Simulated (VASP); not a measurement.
Input of a VASP 6.6.1 run:

Contents of INCAR:

```
PREC = Accurate ; ENCUT = 600
EDIFF = 1E-6 ; ISMEAR = 0
SIGMA = 0.022 ; LREAL = False
LASPH = True ; NELM = 120
ALGO = Normal ; ISIF = 2
LWAVE = False ; LCHARG = False
GGA = PE ; NBANDS = 14
GGA_COMPAT = False
```

Contents of KPOINTS:

```
Automatic mesh
0
Gamma
  11 11 6
```

File POSCAR:

```
Re
1.0
    2.7608000000      0.0000000000      0.0000000000
   -1.3804000000      2.3909229348      0.0000000000
    0.0000000000      0.0000000000      4.4582000000
Re
2
Direct
    0.6666666667      0.3333333333      0.7500000000
    0.3333333333      0.6666666667      0.2500000000
```

Potentials or basis: VASP PAW PBE potentials, release 64 (Re).

The run is started by

```bash
$ cat potpaw_PBE.64/Re/POTCAR > POTCAR
$ mpirun -np 1 vasp_std > vasp.out
```

(1) What does it give for the pressure?

(2) What does it give for the band gap on the k mesh?

Results:

(1) 5.5 GPa.

(2) zero (bands 7 and 8 overlap by 3.05 eV).

Caveat: the cell stands under pressure; spin-orbit coupling is left out, which moves the levels of the heavy elements.

The PBE single point behind this (2 atoms in its input) took 24 s on one MPI rank of AMD EPYC 7R13 (Zen 3). The host was shared, so the time is rough.
